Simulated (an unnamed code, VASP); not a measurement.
## One calculation of IrS, two programs

```
Ir S
1.0
     0.00000    2.63649    2.63649
     2.63649    0.00000    2.63649
     2.63649    2.63649    0.00000
Ir S
1 1
Cartesian
  0.0000 0.0000 0.1200
  1.3182 1.3182 1.3182
```

Alike in both runs: task single point; functional PBE; k mesh 10 × 10 × 10; occupations gaussian, width 0.05 eV; no spin polarisation.

|  | VASP | unnamed code |
| --- | --- | --- |
| version | VASP 6.6.1 | unnamed code |
| potentials or method | VASP PAW PBE potentials, release 64 (Ir, S), cutoff 520 eV | scalar-relativistic, plane waves, PAW |
| valence electrons in the cell | 15 | 23 |

The unnamed code gave:

* gap on the k mesh at the Fermi level (eV): none
* pressure (GPa): 1.2
* traceless stress, the component that is largest in VASP (GPa): 6.08
* rms of the force components (eV/Å): 0.733

Problem. What did VASP give for the same quantities?

Solution. gap on the k mesh at the Fermi level (eV): none; pressure (GPa): 1.8; traceless stress, the component that is largest in VASP (GPa): 6.52; rms of the force components (eV/Å): 0.769.

Atom by atom the forces differ by 0.036 eV/Å (rms over components). A gap of «none» marks a metal or a gap that the smearing closes. VASP's potentials hold 15 valence electrons a cell and the unnamed code's 23, so a difference there can come from the potentials and not from the codes.

Spin-orbit coupling is off throughout.

Cost of the runs:

- unnamed code: 5.2 s of wall time on 2 threads of an Arm Neoverse V2, started by `dft run input.yaml --threads 2 --pin off --max-ram 2662MiB --backend cpu --events-out ev --progress --plain --runs-dir out`.

Each run was timed once on a host shared with other jobs, which can slow it. A run may also have computed things that aren't shown. The unnamed code was a development build. These times show the scale of the cost.
